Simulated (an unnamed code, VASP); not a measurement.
**One calculation of NaTa4F, two programs**

```xyz
6
Lattice="3.9846 0.0000 0.0000 0.0000 3.9846 0.0000 0.0000 0.0000 8.5370" Properties=species:S:1:pos:R:3 pbc="T T T"
Na    0.0000    0.0000    4.2685
Ta    1.9923    0.0000    1.4109
Ta    1.9923    0.0000    7.1262
Ta    0.0000    1.9923    7.1262
Ta    0.0000    1.9923    1.4109
F     1.9923    1.9923    0.0000
```

Change from the starting cell: species swapped into the CaSnF4 type (P4/mmm, No. 123).

Alike in both runs: functional PBE; k mesh 10 × 10 × 6; occupations gaussian, width 0.1 eV; no spin polarisation.

The unnamed code relaxed the structure, and its values are those at the end. VASP's run is a single point on that final structure, the one shown.

|  | VASP | unnamed code |
| --- | --- | --- |
| version | VASP 6.6.1 | unnamed code |
| potentials or method | VASP PAW PBE potentials, release 64 (Na_pv, Ta_pv, F) | scalar-relativistic, plane waves, PAW |
| plane-wave cutoff (eV) | 520 | 420 |
| valence electrons in the cell | 58 | 68 |

```tsv
	VASP	unnamed code	unnamed code less VASP
gap on the k mesh at the Fermi level (eV)	none	none	-
pressure (GPa)	0.0	0.0	-0.01
```

A gap of «none» marks a metal or a gap that the smearing closes. VASP's potentials hold 58 valence electrons a cell and the unnamed code's 68, so a difference there can come from the potentials and not from the codes.

Spin-orbit coupling is off throughout.

How long it took:

|  | unnamed code | VASP |
| --- | --- | --- |
| wall time | 125 s | not given |
| run on | 1 thread | 1 core |
| processor | Arm Neoverse V2 | Intel Xeon Platinum 8259CL (Skylake/Cascade Lake) |
| launch command | `dft run input.yaml --threads 1 --pin off --max-ram 2560MiB --backend cpu --events-out ev --progress --plain --runs-dir out` | `mpirun -np 1 vasp_std > vasp.out` |

Each time is that of a single run on a shared host, so it is rough. The unnamed code's time covers its whole relaxation, of 5 steps. The unnamed code was a development build.
